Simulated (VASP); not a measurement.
Input of a VASP 6.6.1 run:

Contents of INCAR:

```
SYSTEM = B3Pd
PREC     = Accurate       ! precision mode
ENCUT    = 500            ! plane-wave cutoff, eV
EDIFF    = 1E-6           ! SCF threshold, eV
ISMEAR   = 0              ! smearing method
SIGMA    = 0.2            ! smearing width, eV
LREAL    = .False.        ! projectors in reciprocal space
LASPH    = .True.         ! aspherical terms in the spheres
NELM     = 120            ! most SCF steps
ALGO     = Normal         ! electronic algorithm
ISIF     = 2              ! what is computed and relaxed
LWAVE    = .False.        ! write WAVECAR
LCHARG   = .False.        ! write CHGCAR
GGA      = PE             ! functional
NBANDS   = 18             ! bands
GGA_COMPAT= .False.
```

File KPOINTS:

```
Automatic mesh
0
Gamma
  9 9 9
  0 0 0
```

POSCAR

```
B3Pd
1.0
   -1.6315465622      1.6315465622      3.2916118846
    1.6315465622     -1.6315465622      3.2916118846
    1.6315465622      1.6315465622     -3.2916118846
B Pd
3 1
Direct
    0.7500000000      0.2500000000      0.5000000000
    0.2500000000      0.7500000000      0.5000000000
    0.5000000000      0.5000000000      0.0000000000
    0.0000000000      0.0000000000      0.0000000000
```

Potentials or basis: VASP PAW PBE potentials, release 64 (B, Pd).

Command:

```sh
$ cat potpaw_PBE.64/B/POTCAR potpaw_PBE.64/Pd/POTCAR > POTCAR
$ mpirun -np 1 vasp_std > vasp.out
```

Problem. Predict the band gap on the k mesh.

Solution. Zero (an odd number of electrons rules out a gap without spin polarisation).

Problem. Predict the pressure.

Solution. 0.2 GPa.

Caveat: an odd number of electrons without spin polarisation forces a metal; a magnetic or distorted state may lie lower.

The PBE single point behind this (4 atoms in its input) took 85 s (wall time) on one MPI rank of Intel Xeon 8259CL. The host was shared, so the time is rough.
